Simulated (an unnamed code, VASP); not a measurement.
## One calculation of TiAl, two programs

```xyz
2
Lattice="2.7804 0.0000 0.0000 0.0000 3.0382 0.0000 0.0000 0.0000 3.1241" Properties=species:S:1:pos:R:3 pbc="T T T"
Ti    0.0000    0.0000    0.0000
Al    1.3902    1.5191    1.5620
```

Change from the starting cell: normal strain along x -0.1100, normal strain along y -0.0275.

Alike in both runs: task single point; functional LDA; k mesh 14 × 14 × 14; occupations gaussian, width 0.15 eV; no spin polarisation.

|  | VASP | unnamed code |
| --- | --- | --- |
| version | VASP 6.6.1 | unnamed code |
| potentials or method | VASP PAW LDA potentials, release 64 (Ti_sv, Al), cutoff 520 eV | scalar-relativistic, plane waves, PAW |
| valence electrons in the cell | 15 | 15 |

VASP gave:

| Quantity | Value |
| --- | --- |
| gap on the k mesh at the Fermi level (eV) | none |
| pressure (GPa) | 24.7 |
| traceless stress, the component that is largest in VASP (GPa) | 2.39 |

**Question.** Which values does the unnamed code return?

**Answer.** gap on the k mesh at the Fermi level (eV): none; pressure (GPa): 24.5; traceless stress, the component that is largest in VASP (GPa): 2.38.

LDA's correlation is that of Perdew and Zunger in VASP and of Perdew and Wang (1992) in the unnamed code. A gap of «none» marks a metal or a gap that the smearing closes.

Run times:

|  | VASP | unnamed code |
| --- | --- | --- |
| wall time | not given | 3.5 s |
| run on | 1 core | 1 thread |
| processor | Intel Xeon 6975P-C (Granite Rapids) | AMD EPYC 9R45 (Zen 5) |
| launch command | `mpirun -np 1 vasp_std > vasp.out` | `dft run input.yaml --threads 1 --pin off --max-ram 2048MiB --backend cpu --events-out ev --progress --plain --runs-dir out` |

Each run was timed once on a host shared with other jobs, which can slow it. A run may also have computed things that aren't shown. The unnamed code was a development build.
